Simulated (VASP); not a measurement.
# Cu in VASP: single point with PBEsol

Aim: the single point of Cu with PBEsol.

Program: VASP 6.6.1. These are calculated values, not measurements. Logs are shortened: lines on timing, memory, paths and dates and some standing lists are left out, and cuts for length are marked.

## Step 1: The cell of the first run

The cell holds a slab with vacuum, 21 atoms: a = 3.615 Å, b = 4.427 Å, c = 30.167 Å, α = 90.00°, β = 90.00°, γ = 65.91°.

## Step 2: Single point, PBEsol

Input file INCAR:

```
SYSTEM = Cu
ALGO = Normal ; EDIFF = 1E-7
ENCUT = 520 ; GGA = PS
ISIF = 2 ; ISMEAR = 0
ISYM = 0 ; LASPH = .True.
LCHARG = .False. ; LREAL = Auto
LUSENCCL = .False. ; LWAVE = .False.
NBANDS = 132 ; NELM = 100
PREC = Accurate ; SIGMA = 0.1
```

Input file KPOINTS:

```
k-points
0
Gamma
  12 10 1
  0 0 0
```

Input file POSCAR:

```
Cu
1.0
    3.6150000000      0.0000000000      0.0000000000
    1.8075000000      4.0416928700      0.0000000000
    0.0000000000      0.0000000000     30.1667714800
Cu
21
Direct
    0.0149726740     -0.0317371576      0.2451562974
    0.3166898938      0.3649844057      0.2666858914
    0.6173632232      0.7635691413      0.2909507266
    0.9102817131      0.1781027837      0.3189223529
    0.2097395698      0.5799209384      0.3443747581
    0.5099083164     -0.0203457835      0.3702276376
    0.8080547784      0.3834165015      0.3960774838
    0.1057643594      0.7879201526      0.4222321633
    0.4039188690      0.1918408152      0.4482889428
    0.7022024661      0.5953174589      0.4738453546
    1.0000000000      0.0000000000      0.5000000000
    0.2977975339      0.4046825411      0.5261546454
    0.5960811310      0.8081591848      0.5517110572
    0.8942356406      0.2120798474      0.5777678367
    0.1919452216      0.6165834985      0.6039225162
    0.4900916836      0.0203457835      0.6297723624
    0.7902604302      0.4200790616      0.6556252419
    0.0897182869      0.8218972163      0.6810776471
    0.3826367768      0.2364308587      0.7090492734
    0.6833101062      0.6350155943      0.7333141086
    0.9850273260      0.0317371576      0.7548437026
```

Potentials or basis: VASP PAW PBE potentials, release 64 (Cu).

Started as:

```bash
$ cat potpaw_PBE.64/Cu/POTCAR > POTCAR
$ mpirun -np 1 vasp_std > vasp.out
```

OUTCAR:

```text
SYSTEM = Cu
   EDIFF = 1E-7
   ENCUT = 520
   GGA = PS
   ISIF = 2
   ISMEAR = 0
   ISYM = 0
   LASPH = .True.
   LREAL = Auto
   NELM = 100
   PREC = Accurate

 ion  position               nearest neighbor table
   1  0.015  0.968  0.245-   4 2.38   3 2.42   3 2.42   2 2.50   2 2.50   2 2.52
   2  0.317  0.365  0.267-   5 2.50   1 2.50   1 2.50   4 2.51   4 2.51   1 2.52   3 2.53   3 2.53
                             3 2.54
   3  0.617  0.764  0.291-   1 2.42   1 2.42   4 2.51   2 2.53   2 2.53   5 2.53   5 2.53   2 2.54
                             6 2.55   4 2.60   4 2.61
   4  0.910  0.178  0.319-   1 2.38   7 2.47   6 2.51   6 2.51   3 2.51   2 2.51   2 2.51   5 2.54
                             5 2.55   5 2.55   3 2.60   3 2.61
   5  0.210  0.580  0.344-   8 2.49   2 2.50   7 2.52   7 2.52   3 2.53   3 2.53   4 2.54   6 2.55
                             6 2.55   4 2.55   6 2.55   4 2.55
   6  0.510  0.980  0.370-   9 2.51   4 2.51   4 2.51   8 2.52   8 2.52   7 2.53   3 2.55   5 2.55
                             5 2.55   5 2.55   7 2.56   7 2.56
   7  0.808  0.383  0.396-   4 2.47  10 2.50   5 2.52   5 2.52   9 2.52   9 2.52   8 2.53   6 2.53
                             6 2.56   6 2.56   8 2.56   8 2.56
   8  0.106  0.788  0.422-   5 2.49  11 2.50  10 2.51  10 2.51   6 2.52   6 2.52   7 2.53   9 2.53
                             9 2.56   9 2.56   7 2.56   7 2.56
   9  0.404  0.192  0.448-  12 2.50   6 2.51  11 2.51  11 2.51   7 2.52   7 2.52  10 2.53   8 2.53
                            10 2.55  10 2.55   8 2.56   8 2.56
  10  0.702  0.595  0.474-   7 2.50  13 2.50   8 2.51   8 2.51  12 2.52  12 2.52   9 2.53  11 2.53
                             9 2.55   9 2.55  11 2.56  11 2.56
  11  0.000  0.000  0.500-   8 2.50  14 2.50  13 2.51   9 2.51  13 2.51   9 2.51  12 2.53  10 2.53
                            10 2.56  12 2.56  12 2.56  10 2.56
  12  0.298  0.405  0.526-  15 2.50   9 2.50  14 2.51  14 2.51  10 2.52  10 2.52  13 2.53  11 2.53
                            13 2.55  13 2.55  11 2.56  11 2.56
  13  0.596  0.808  0.552-  10 2.50  16 2.51  11 2.51  11 2.51  15 2.52  15 2.52  12 2.53  14 2.53
                            12 2.55  12 2.55  14 2.56  14 2.56
  14  0.894  0.212  0.578-  17 2.49  11 2.50  12 2.51  12 2.51  16 2.52  16 2.52  15 2.53  13 2.53
                            13 2.56  13 2.56  15 2.56  15 2.56
  15  0.192  0.617  0.604-  18 2.47  12 2.50  17 2.52  17 2.52  13 2.52  13 2.52  14 2.53  16 2.53
                            16 2.56  16 2.56  14 2.56  14 2.56
  16  0.490  0.020  0.630-  13 2.51  18 2.51  18 2.51  14 2.52  14 2.52  15 2.53  19 2.55  17 2.55
                            17 2.55  17 2.55  15 2.56  15 2.56
  17  0.790  0.420  0.656-  14 2.49  20 2.50  15 2.52  15 2.52  19 2.53  19 2.53  18 2.54  16 2.55
                            16 2.55  18 2.55  16 2.55  18 2.55
  18  0.090  0.822  0.681-  21 2.38  15 2.47  16 2.51  16 2.51  19 2.51  20 2.51  20 2.51  17 2.54
                            17 2.55  17 2.55  19 2.60  19 2.61
  19  0.383  0.236  0.709-  21 2.42  21 2.42  18 2.51  20 2.53  20 2.53  17 2.53  17 2.53  20 2.54
                            16 2.55  18 2.60  18 2.61
  20  0.683  0.635  0.733-  17 2.50  21 2.50  21 2.50  18 2.51  18 2.51  21 2.52  19 2.53  19 2.53
                            19 2.54
  21  0.985  0.032  0.755-  18 2.38  19 2.42  19 2.42  20 2.50  20 2.50  20 2.52

IMPORTANT INFORMATION: All symmetrisations will be switched off!
NOSYMM: (Re-)initialisation of all symmetry stuff for point group C_1.

----------------------------------------------------------------------------------------

                                     Primitive cell

  volume of cell :     440.7582

  direct lattice vectors                    reciprocal lattice vectors
     3.615000000  0.000000000  0.000000000     0.276625173 -0.123710538  0.000000000
     1.807500000  4.041692870  0.000000000     0.000000000  0.247421076  0.000000000
     0.000000000  0.000000000 30.166771480     0.000000000  0.000000000  0.033149056

  length of vectors
     3.615000000  4.427452711 30.166771480     0.303027694  0.247421076  0.033149056

  position of ions in fractional coordinates (direct lattice)
     0.014972674  0.968262842  0.245156297
     0.316689894  0.364984406  0.266685891
     0.617363223  0.763569141  0.290950727
     0.910281713  0.178102784  0.318922353
     0.209739570  0.579920938  0.344374758
     0.509908316  0.979654217  0.370227638
[... 13 lines left out ...]
     0.683310106  0.635015594  0.733314109
     0.985027326  0.031737158  0.754843703

  ion indices of the primitive-cell ions
   primitive index   ion index
                 1           1
                 2           2
                 3           3
                 4           4
                 5           5
                 6           6
[... 13 lines left out ...]
                20          20
                21          21

----------------------------------------------------------------------------------------

 KPOINTS: k-points

Automatic generation of k-mesh.
 Grid dimensions read from file:
 generate k-points for:   12   10    1

 Generating k-lattice:

  Cartesian coordinates                     Fractional coordinates (reciprocal lattice)
     0.023052098 -0.010309212  0.000000000     0.083333333  0.000000000  0.000000000
     0.000000000  0.024742108  0.000000000     0.000000000  0.100000000  0.000000000
     0.000000000  0.000000000  0.033149056     0.000000000  0.000000000  1.000000000

  Length of vectors
     0.025252308  0.024742108  0.033149056

  Shift w.r.t. Gamma in fractional coordinates (k-lattice)
     0.000000000  0.000000000  0.000000000

 -----------------------------------------------------------------------------
|                                                                             |
|           W    W    AA    RRRRR   N    N  II  N    N   GGGG   !!!           |
|           W    W   A  A   R    R  NN   N  II  NN   N  G    G  !!!           |
|           W    W  A    A  R    R  N N  N  II  N N  N  G       !!!           |
|           W WW W  AAAAAA  RRRRR   N  N N  II  N  N N  G  GGG   !            |
|           WW  WW  A    A  R   R   N   NN  II  N   NN  G    G                |
|           W    W  A    A  R    R  N    N  II  N    N   GGGG   !!!           |
|                                                                             |
|     Your reciprocal lattice and k-lattice belong to different lattice       |
|     classes:                                                                |
|                                                                             |
|        The reciprocal lattice is base centered orthorhombic,                |
|        whereas your k-lattice is simple monoclinic.                         |
|                                                                             |
|     Results are often still useful ...                                      |
|                                                                             |
 -----------------------------------------------------------------------------

 WARNING: IBZKPT: internal override: KBLOWUP is changed to .FALSE.
      ... skipping the blow-up phase ...

 Subroutine IBZKPT returns following result:
 ===========================================

 Found     62 irreducible k-points:

 Following reciprocal coordinates:
            Coordinates               Weight
  0.000000  0.000000  0.000000      1.000000
  0.083333  0.000000  0.000000      2.000000
  0.166667  0.000000  0.000000      2.000000
  0.250000  0.000000  0.000000      2.000000
  0.333333  0.000000  0.000000      2.000000
  0.416667  0.000000  0.000000      2.000000
[... 16 lines left out ...]
  0.250000  0.200000  0.000000      2.000000
  0.333333  0.200000  0.000000      2.000000
 [... further k-points ...]
   k-points           NKPTS =     62   k-points in BZ     NKDIM =     62   number of bands    NBANDS=    132
   number of dos      NEDOS =    301   number of ions     NIONS =     21
   total plane-waves  NPLWV = 225792
   dimension x,y,z NGX =    28 NGY =   36 NGZ =  224
   dimension x,y,z NGXF=    56 NGYF=   72 NGZF=  448
   ions per type =              21
   NGX,Y,Z   is equivalent  to a cutoff of  12.88, 13.52, 12.34 a.u.
   NGXF,Y,Z  is equivalent  to a cutoff of  25.75, 27.04, 24.69 a.u.
 SYSTEM =  Cu
   PREC   = accura    normal or accurate (medium, high low for compatibility)
   ISTART =      0    job   : 0-new  1-cont  2-samecut
   ICHARG =      2    charge: 1-file 2-atom 10-const
   ISPIN  =      1    spin polarized calculation?
   LNONCOLLINEAR =      F non collinear calculations
   LSORBIT =      F    spin-orbit coupling
   LASPH  =      T    aspherical Exc in radial PAW
   ENCUT  =  520.0 eV  38.22 Ry    6.18 a.u.   6.72  8.23 56.09*2*pi/ulx,y,z
   NELM   =    100;   NELMIN=  2; NELMDL= -5     # of ELM steps
   EDIFF  = 0.1E-06   stopping-criterion for ELM
   LREAL  =      T    real-space projection
   EDIFFG = 0.1E-05   stopping-criterion for IOM
   NSW    =      0    number of steps for IOM
   IBRION =     -1    ionic relax: 0-MD 1-quasi-New 2-CG
   NFREE  =      0    steps in history (QN), initial steepest desc. (CG)
   ISIF   =      2    stress and relaxation
   ISYM   =      0    0-nonsym 1-usesym 2-fastsym
   POTIM  = 0.5000    time-step for ionic-motion
   TEBEG  =    0.0;   TEEND  =   0.0 temperature during run
   PSTRESS=    0.0 pullay stress
   NELECT =     231.0000    total number of electrons
   NUPDOWN=      -1.0000    fix difference up-down
   EMIN   =  10.00;   EMAX   =-10.00  energy-range for DOS
   EFERMI =   0.00;   METHOD = LEGACY
   ISMEAR =     0;   SIGMA  =   0.10  broadening in eV -4-tet -1-fermi 0-gaus
   EFERMI_NEDOS =   21; number of points for ismear=-14 and -15
   IALGO  =     38    algorithm
   IMIX   =      4    mixing-type and parameters
     AMIX     =   0.40;   BMIX     =  1.00
     AMIX_MAG =   1.60;   BMIX_MAG =  1.00
  volume/ion in A,a.u.               =      20.99       141.64
  Fermi-wavevector in a.u.,A,eV,Ry     =   1.319913  2.494274 23.703670  1.742171
  Thomas-Fermi vector in A             =   2.449777
   LORBIT       =      0    0 simple, 1 ext, 2 COOP (PROOUT), +10 PAW based schemes
   GGA     = PS    functional components
   LHFCALC =     F    Hartree Fock is set to
   AEXX    =    0.0000 exact exchange contribution
   IVDW    =     0    specifies the selected vdW correction
   LEPSILON=     F    determine dielectric tensor
   LRPA    =     F    only Hartree local field effects (RPA)
 non-spin polarized calculation
 Gauss-broadening in eV      SIGMA  =   0.10
  energy-cutoff  :      520.00
  volume of cell :      440.76
 maximum number of plane-waves:     11913
   NGX = 13   NGY = 17   NGZ =113

 number of electron     231.0000017 magnetization

 Free energy of the ion-electron system (eV)
  ---------------------------------------------------
  ext. energy  EPLUGINS =         0.00000000
  ---------------------------------------------------
  free energy    TOTEN  =       -86.88347398 eV

  energy without entropy =      -86.84862658  energy(sigma->0) =      -86.86605028

 E-fermi :   2.2841     XC(G=0):  -7.7884

 val. band max:        2.2826020936   @ k =   0.4167   0.5000   0.0000
 cond. band min:       2.2910299694   @ k =  -0.4167   0.2000   0.0000
 fundamental gap:      0.0084278758
 Fermi energy:         2.2841157725

 k-point     1 :       0.0000    0.0000    0.0000
  band No.  band energies     occupation
      1      -7.2288      2.00000
      2      -6.8230      2.00000
      3      -6.1808      2.00000
      4      -5.3338      2.00000
      5      -4.3523      2.00000
      6      -3.3600      2.00000
[... 3109 lines left out ...]
    126       5.7006      0.00000
    127       6.0367      0.00000

 [... further k-points ...]

 [bands above 127 left out]

------------------------ aborting loop because EDIFF is reached ----------------------------------------

  FORCE on cell =-STRESS in cart. coord.  units (eV):
  Direction    XX          YY          ZZ          XY          YZ          ZX
  --------------------------------------------------------------------------------------
  -------------------------------------------------------------------------------------
  Total       -4.7969353     -5.9012405      0.8686927      0.2434649      0.0090288      0.0006379
  in kB      -17.4370896    -21.4512919      3.1577396      0.8850066      0.0328202      0.0023188
  external PRESSURE =     -11.9102140 kB  Pullay stress =       0.0000000 kB

 VOLUME and BASIS-vectors are now :
 -----------------------------------------------------------------------------
  energy-cutoff  :      520.00
  volume of cell :      440.76
      direct lattice vectors                 reciprocal lattice vectors
     3.615000000  0.000000000  0.000000000     0.276625173 -0.123710538  0.000000000
     1.807500000  4.041692870  0.000000000     0.000000000  0.247421076  0.000000000
     0.000000000  0.000000000 30.166771480     0.000000000  0.000000000  0.033149056

 POSITION                                       TOTAL-FORCE (eV/Angst)
 -----------------------------------------------------------------------------------
      1.80426      3.91342      7.39557         0.000080     -0.002008     -0.045788
      1.80454      1.47515      8.04505        -0.000408      0.005759     -0.021177
      3.61192      3.08611      8.77704        -0.000376     -0.001854     -0.001829
      3.61259      0.71984      9.62086        -0.000832     -0.004224      0.001858
      1.80642      2.34386     10.38867        -0.000131     -0.001853     -0.000989
      3.61404      3.95946     11.16857         0.000456      0.000310     -0.002208
[... 13 lines left out ...]
      3.61796      2.56654     22.12172         0.000407     -0.005759      0.021179
      3.61824      0.12827     22.77120        -0.000079      0.002005      0.045779
 -----------------------------------------------------------------------------------
    total drift:                                0.000000     -0.000002      0.000001

  FREE ENERGIE OF THE ION-ELECTRON SYSTEM (eV)
  ---------------------------------------------------
  free  energy   TOTEN  =       -86.8834739839 eV

  energy  without entropy=      -86.8486265753  energy(sigma->0) =      -86.86605028
```

Run time: 10 min. Hardware: 1 × NVIDIA H100 80GB with 1 thread of Intel Xeon 8481C, shared host; peak memory 2.8 GiB.

Results:

```
Free energy            : -86.8835 eV
Largest force          : 0.046 eV/Å
Band gap on the k mesh : zero (an odd number of electrons rules out a gap without spin polarisation)
```

Forces on the atoms (eV/Å):
```
Cu   0.000 -0.002 -0.046
Cu   0.000  0.006 -0.021
Cu   0.000 -0.002 -0.002
Cu  -0.001 -0.004  0.002
Cu   0.000 -0.002 -0.001
Cu   0.000  0.000 -0.002
Cu   0.000  0.001  0.001
Cu   0.000 -0.002 -0.001
Cu   0.000  0.000 -0.002
Cu   0.001  0.001  0.004
Cu   0.000  0.000  0.000
Cu  -0.001 -0.001 -0.004
Cu   0.000  0.000  0.002
Cu   0.000  0.002  0.001
Cu   0.000 -0.001 -0.001
Cu   0.000  0.000  0.002
Cu   0.000  0.002  0.001
Cu   0.001  0.004 -0.002
Cu   0.000  0.002  0.002
Cu   0.000 -0.006  0.021
Cu   0.000  0.002  0.046
```

Levels at points of the mesh, in eV from the Fermi level:
```
           k point  band 112  band 113  band 114  band 115  band 116  band 117  band 118  band 119  band 120  band 121
(0.00, 0.00, 0.00)     -0.96     -0.07      1.19      1.31      1.63      1.89      2.11      2.38      2.66      2.75
(0.50, 0.00, 0.00)     -1.12     -1.11     -0.97     -0.73     -0.65     -0.13     -0.01      0.52      0.71      1.27
(0.00, 0.50, 0.00)     -1.33     -1.32     -1.21     -1.16     -0.59     -0.53      0.36      0.55      1.43      1.51
(0.50, 0.50, 0.00)     -1.12     -1.11     -0.98     -0.73     -0.65     -0.12     -0.01      0.52      0.71      1.27
```

Caveat: there is no dipole correction, which matters where the two faces differ; the PAW data sets were made with another functional, which shifts forces and pressure a little.
